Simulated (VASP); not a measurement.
# AlCo in VASP: relaxation of the atoms with PBEsol

Aim: the relaxation of the atoms of AlCo with PBEsol.

All numbers are computed with VASP 6.6.1; they aren't measurements. Logs are shortened: lines on timing, memory, paths and dates and some standing lists are left out, and cuts for length are marked.

## (1) The cell of the first run

The cell holds a slab with vacuum, 8 atoms: a = 2.823 Å, b = 2.823 Å, c = 24.879 Å, α = 90.00°, β = 90.00°, γ = 90.00°.

## (2) Relaxation of the atoms, PBEsol

INCAR

```
ALGO     = Fast           # electronic algorithm
DIPOL    = 0.5 0.5 0.500
EDIFF    = 1E-6           # SCF threshold, eV
EDIFFG   = -0.02          # ionic threshold
ENCUT    = 520            # plane-wave cutoff, eV
GGA      = PS             # functional
IBRION   = 2              # ionic algorithm
IDIPOL   = 3            
ISIF     = 2              # what is computed and relaxed
ISMEAR   = 0              # smearing method
LASPH    = T              # aspherical terms in the spheres
LCHARG   = F              # write CHGCAR
LDIPOL   = T            
LREAL    = F              # projectors in reciprocal space
LWAVE    = F              # write WAVECAR
NELM     = 80             # most SCF steps
NSW      = 80             # ionic steps
PREC     = Accurate       # precision mode
SIGMA    = 0.1            # smearing width, eV
```

KPOINTS

```
k-points
0
Gamma
  12 12 1
```

POSCAR

```
AlCo
1.0
    2.8225855363      0.0000000000      0.0000000000
    0.0000000000      2.8225855363      0.0000000000
    0.0000000000      0.0000000000     24.8790493771
Co Al
4 4
Direct
    0.5000000000      0.5000000000      0.3014584636
    0.5000000000      0.5000000000      0.4149107701
    0.5000000000      0.5000000000      0.5283630766
    0.5000000000      0.5000000000      0.6418153832
    0.0000000000      0.0000000000      0.3581846168
    0.0000000000      0.0000000000      0.4716369234
    0.0000000000      0.0000000000      0.5850892299
    0.0000000000      0.0000000000      0.6985415364
```

Potentials or basis: VASP PAW PBE potentials, release 64 (Co, Al).

Run with:

```sh
cat potpaw_PBE.64/Co/POTCAR potpaw_PBE.64/Al/POTCAR > POTCAR
mpirun -np 1 vasp_std > vasp.out
```

OUTCAR:

```text
EDIFF = 1E-6
   EDIFFG = -0.02
   ENCUT = 520
   GGA = PS
   IBRION = 2
   ISIF = 2
   ISMEAR = 0
   LASPH = T
   LREAL = F
   NELM = 80
   NSW = 80
   PREC = Accurate

 ion  position               nearest neighbor table
   1  0.500  0.500  0.301-   5 2.44   5 2.44   5 2.44   5 2.44   2 2.82
   2  0.500  0.500  0.415-   5 2.44   6 2.44   5 2.44   6 2.44   5 2.44   6 2.44   5 2.44   6 2.44
                             1 2.82   3 2.82
   3  0.500  0.500  0.528-   6 2.44   6 2.44   6 2.44   6 2.44   7 2.44   7 2.44   7 2.44   7 2.44
                             2 2.82   4 2.82
   4  0.500  0.500  0.642-   8 2.44   8 2.44   8 2.44   8 2.44   7 2.44   7 2.44   7 2.44   7 2.44
                             3 2.82
   5  0.000  0.000  0.358-   1 2.44   1 2.44   1 2.44   1 2.44   2 2.44   2 2.44   2 2.44   2 2.44
                             6 2.82
   6  0.000  0.000  0.472-   3 2.44   3 2.44   3 2.44   3 2.44   2 2.44   2 2.44   2 2.44   2 2.44
                             7 2.82   5 2.82
   7  0.000  0.000  0.585-   3 2.44   4 2.44   3 2.44   4 2.44   3 2.44   4 2.44   3 2.44   4 2.44
                             6 2.82   8 2.82
   8  0.000  0.000  0.699-   4 2.44   4 2.44   4 2.44   4 2.44   7 2.82

  LATTYP: Found a simple tetragonal cell.
 ALAT       =     2.8225855363
 C/A-ratio  =     8.8142765054

  Lattice vectors:

 A1 = (   2.8225855363,   0.0000000000,   0.0000000000)
 A2 = (   0.0000000000,   2.8225855363,   0.0000000000)
 A3 = (   0.0000000000,   0.0000000000,  24.8790493771)

Analysis of symmetry for initial positions (statically):
=====================================================================
 Subroutine PRICEL returns:
 Original cell was already a primitive cell.

 Routine SETGRP: Setting up the symmetry group for a
 simple tetragonal supercell.

 Subroutine GETGRP returns: Found  8 space group operations
 (whereof  8 operations were pure point group operations)
 out of a pool of 16 trial point group operations.

The static configuration has the point symmetry C_4v.

Analysis of symmetry for dynamics (positions and initial velocities):
=====================================================================
 Subroutine PRICEL returns:
 Original cell was already a primitive cell.

 Routine SETGRP: Setting up the symmetry group for a
 simple tetragonal supercell.

 Subroutine GETGRP returns: Found  8 space group operations
 (whereof  8 operations were pure point group operations)
 out of a pool of 16 trial point group operations.

[... 145 lines left out ...]
 RMM-DIIS sequential band-by-band and
 Gauss-broadening in eV      SIGMA  =   0.10
  energy-cutoff  :      520.00
  volume of cell :      198.21
 maximum number of plane-waves:      5400
 NGX is ok and might be reduce to    24
   NGX = 11   NGY = 11   NGZ = 93

 dipolmoment           0.000000      0.000000      0.003721 electrons x Angstroem

--------------------------------------- Ionic step        1  -------------------------------------------

 number of electron      47.9999988 magnetization

 Free energy of the ion-electron system (eV)
  ---------------------------------------------------
  ext. energy  EPLUGINS =         0.00000000
  ---------------------------------------------------
  free energy    TOTEN  =       -48.96413352 eV

  energy without entropy =      -48.92549867  energy(sigma->0) =      -48.94481610

------------------------ aborting loop because EDIFF is reached ----------------------------------------

 vacuum level on the upper side and lower side of the slab       (xc-potential included)        -0.654        -0.101

  FORCE on cell =-STRESS in cart. coord.  units (eV):
  Direction    XX          YY          ZZ          XY          YZ          ZX
  --------------------------------------------------------------------------------------
  -------------------------------------------------------------------------------------
  Total       -3.3705109     -3.3705109     -0.2200946      0.0000000      0.0000000      0.0000000
  in kB      -27.2444667    -27.2444667     -1.7790653      0.0000000      0.0000000      0.0000000
  external PRESSURE =     -18.7559995 kB  Pullay stress =       0.0000000 kB
[... 107 lines left out ...]
  FREE ENERGIE OF THE ION-ELECTRON SYSTEM (eV)
  ---------------------------------------------------
  free  energy   TOTEN  =       -49.0368423873 eV

  energy  without entropy=      -49.0029901009  energy(sigma->0) =      -49.01991624

[... ionic steps 4 to 7 ...]

--------------------------------------- Ionic step        8  -------------------------------------------

 number of electron      47.9999988 magnetization

------------------------ aborting loop because EDIFF is reached ----------------------------------------
[... 79 lines left out ...]
--------------------------------------- Ionic step       10  -------------------------------------------

 number of electron      47.9999988 magnetization

 dipolmoment           0.000000      0.000000     -0.025994 electrons x Angstroem

 Free energy of the ion-electron system (eV)
  ---------------------------------------------------
  ext. energy  EPLUGINS =         0.00000000
  ---------------------------------------------------
  free energy    TOTEN  =       -49.04353610 eV

  energy without entropy =      -49.01042023  energy(sigma->0) =      -49.02697817

 E-fermi :   2.6917     XC(G=0):  -6.6178

 val. band max:        2.6864435396   @ k =   0.5000   0.2500   0.0000
 cond. band min:       2.6921378828   @ k =   0.1667   0.1667   0.0000
 fundamental gap:      0.0056943431
 Fermi energy:         2.6917382965

 k-point     1 :       0.0000    0.0000    0.0000
  band No.  band energies     occupation
      1      -8.2086      2.00000
      2      -7.4607      2.00000
      3      -6.2684      2.00000
      4      -4.7422      2.00000
      5      -2.9526      2.00000
      6      -1.4247      2.00000
[... 757 lines left out ...]
     28       4.3884      0.00000
     29       5.0568      0.00000

 [... further k-points ...]

------------------------ aborting loop because EDIFF is reached ----------------------------------------

 vacuum level on the upper side and lower side of the slab       (xc-potential included)        -0.450         0.128

  FORCE on cell =-STRESS in cart. coord.  units (eV):
  Direction    XX          YY          ZZ          XY          YZ          ZX
  --------------------------------------------------------------------------------------
  -------------------------------------------------------------------------------------
  Total       -2.4100256     -2.4100256      0.0154999      0.0000000      0.0000000      0.0000000
  in kB      -19.4806856    -19.4806856      0.1252886      0.0000000      0.0000000      0.0000000
  external PRESSURE =     -12.9453609 kB  Pullay stress =       0.0000000 kB
[... 23 lines left out ...]
  FREE ENERGIE OF THE ION-ELECTRON SYSTEM (eV)
  ---------------------------------------------------
  free  energy   TOTEN  =       -49.0435361014 eV

  energy  without entropy=      -49.0104202318  energy(sigma->0) =      -49.02697817

 reached required accuracy - stopping structural energy minimisation

 vacuum level on the upper side and lower side of the slab         6.457         7.044
```

OSZICAR:

```text
N       E                     dE             d eps       ncg     rms          rms(c)
DAV:   1     0.329944818070E+03    0.32994E+03   -0.19673E+04  1624   0.154E+03
DAV:   2    -0.318430052513E+02   -0.36179E+03   -0.35049E+03  1649   0.361E+02
DAV:   3    -0.568604163056E+02   -0.25017E+02   -0.23738E+02  1869   0.132E+02
[... 138 lines left out ...]
RMM:   5    -0.490435376222E+02    0.87750E-04   -0.14663E-04  1653   0.101E-01    0.309E-02
RMM:   6    -0.490435382898E+02   -0.66758E-06   -0.57076E-05  1675   0.569E-02    0.322E-02
RMM:   7    -0.490435442488E+02   -0.59590E-05   -0.26088E-05  1604   0.447E-02    0.346E-02
RMM:   8    -0.490435363846E+02    0.78642E-05   -0.76953E-06  1468   0.299E-02    0.828E-03
RMM:   9    -0.490435361014E+02    0.28322E-06   -0.32243E-06  1069   0.125E-02
  10 F= -.49043536E+02 E0= -.49026978E+02  d E =-.118535E-03
```

CONTCAR:

```text
AlCo
   1.00000000000000
     2.8225855363000001    0.0000000000000000    0.0000000000000000
     0.0000000000000000    2.8225855363000001    0.0000000000000000
     0.0000000000000000    0.0000000000000000   24.8790493770999994
  Co              Al
     4     4
Direct
     0.5000000000000000    0.5000000000000000    0.3044756190056407
     0.5000000000000000    0.5000000000000000    0.4146463743768165
     0.5000000000000000    0.5000000000000000    0.5277699358895810
     0.5000000000000000    0.5000000000000000    0.6443921973331470
     0.0000000000000000    0.0000000000000000    0.3558667402745166
     0.0000000000000000    0.0000000000000000    0.4704435348301567
     0.0000000000000000    0.0000000000000000    0.5846722415547458
     0.0000000000000000    0.0000000000000000    0.6977333567353953

  0.00000000E+00  0.00000000E+00  0.00000000E+00
  0.00000000E+00  0.00000000E+00  0.00000000E+00
  0.00000000E+00  0.00000000E+00  0.00000000E+00
  0.00000000E+00  0.00000000E+00  0.00000000E+00
  0.00000000E+00  0.00000000E+00  0.00000000E+00
  0.00000000E+00  0.00000000E+00  0.00000000E+00
  0.00000000E+00  0.00000000E+00  0.00000000E+00
  0.00000000E+00  0.00000000E+00  0.00000000E+00
```

Run time: 25 min. Hardware: 1 thread of Oxide Virtual Turin-like, shared host; peak memory 0.39 GiB.

What came out:

```
Free energy                  : -49.0435 eV
Energy gained by relaxing    : 9.9 meV/atom
Ionic steps                  : 10
Largest force after relaxing : 0.011 eV/Å
Band gap on the k mesh       : zero (bands 24 and 25 overlap by 0.81 eV)
```

Forces on the atoms (eV/Å):
```
Co   0.000  0.000  0.002
Co   0.000  0.000  0.007
Co   0.000  0.000 -0.002
Co   0.000  0.000  0.002
Al   0.000  0.000 -0.001
Al   0.000  0.000 -0.011
Al   0.000  0.000 -0.003
Al   0.000  0.000  0.006
```

Step by step:
```tsv
step	energy change (eV)	largest force (eV/Å)	pressure (GPa)
1	0.0000	0.8752	-1.88
2	-0.0616	0.3512	-1.68
3	-0.0727	0.1852	-1.41
4	-0.0774	0.1100	-1.35
5	-0.0788	0.0530	-1.28
6	-0.0788	0.0529	-1.23
7	-0.0792	0.0334	-1.28
8	-0.0793	0.0270	-1.29
9	-0.0793	0.0319	-1.27
10	-0.0794	0.0110	-1.29
```

Final structure:
```yaml
crystal:
  lattice:
    - [2.82259, 0.00000, 0.00000]
    - [0.00000, 2.82259, 0.00000]
    - [0.00000, 0.00000, 24.87905]
  atoms:
    - { symbol: Co, position: [0.50000, 0.50000, 0.30448] }
    - { symbol: Co, position: [0.50000, 0.50000, 0.41465] }
    - { symbol: Co, position: [0.50000, 0.50000, 0.52777] }
    - { symbol: Co, position: [0.50000, 0.50000, 0.64439] }
    - { symbol: Al, position: [0.00000, 0.00000, 0.35587] }
    - { symbol: Al, position: [0.00000, 0.00000, 0.47044] }
    - { symbol: Al, position: [0.00000, 0.00000, 0.58467] }
    - { symbol: Al, position: [0.00000, 0.00000, 0.69773] }
```

Levels at points of the mesh, in eV from the Fermi level:
| k point | band 20 | band 21 | band 22 | band 23 | band 24 | band 25 | band 26 | band 27 | band 28 | band 29 |
| --- | --- | --- | --- | --- | --- | --- | --- | --- | --- | --- |
| (0.00, 0.00, 0.00) | -0.71 | -0.57 | -0.40 | -0.32 | -0.32 | -0.29 | 0.03 | 0.81 | 2.28 | 3.58 |
| (0.50, 0.00, 0.00) | -1.13 | -0.81 | -0.69 | -0.62 | -0.20 | -0.10 | 0.08 | 0.20 | 0.25 | 0.54 |
| (0.50, 0.50, 0.00) | -0.11 | -0.08 | -0.08 | -0.04 | 0.52 | 1.15 | 1.15 | 2.49 | 2.58 | 2.63 |

Caveat: the PAW data sets were made with another functional, which shifts forces and pressure a little; the run has no spin polarisation. Spin polarisation is off, so any magnetic state and its effect on volume and gap are missing.
